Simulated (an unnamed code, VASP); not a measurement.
## Zr3H: VASP beside the unnamed code

```
Zr H
1.0
     3.25000    0.00000    0.00000
    -1.62500    2.81458    0.00000
     0.00000    0.00000    7.85000
Zr H
3 1
Cartesian
  0.0000 0.0000 0.0000
  0.0000 1.8764 2.6164
  1.6250 0.9382 5.2336
  0.0000 0.0000 1.9625
```

Alike in both runs: task relaxation of cell and atoms; functional PBE; k mesh 7 × 7 × 3; occupations gaussian, width 0.2 eV; no spin polarisation.

|  | VASP | unnamed code |
| --- | --- | --- |
| version | VASP 6.6.1 | unnamed code |
| potentials or method | VASP PAW PBE potentials, release 64 (Zr_sv, H) | scalar-relativistic, plane waves, PAW |
| plane-wave cutoff (eV) | 600 | 420 |
| valence electrons in the cell | 37 | 37 |

The unnamed code gave:

```
gap on the k mesh at the Fermi level, each at its own relaxed structure (eV)  : none
relaxed volume (Å³/atom)                                                      : 18.47
relaxed length of the cell vector where the two differ most in proportion (Å) : 8.041
```

Q: Which values does VASP return?

A: gap on the k mesh at the Fermi level, each at its own relaxed structure (eV): none; relaxed volume (Å³/atom): 18.44; relaxed length of the cell vector where the two differ most in proportion (Å): 8.015.

A gap of «none» marks a metal or a gap that the smearing closes.

How long it took:

|  | VASP | unnamed code |
| --- | --- | --- |
| wall time | not given | 9.2 s |
| run on | 1 core | 1 thread |
| processor | Intel Xeon Platinum 8488C (Sapphire Rapids) | Intel Xeon 6975P-C (Granite Rapids) |
| launch command | `mpirun -np 1 vasp_std > vasp.out` | `dft run input.yaml --threads 1 --pin off --max-ram 2560MiB --backend cpu --events-out ev --progress --plain --runs-dir out` |

Each time is that of a single run on a shared host, so it is rough. The unnamed code's time covers its whole relaxation, of 5 steps. The unnamed code was a development build.
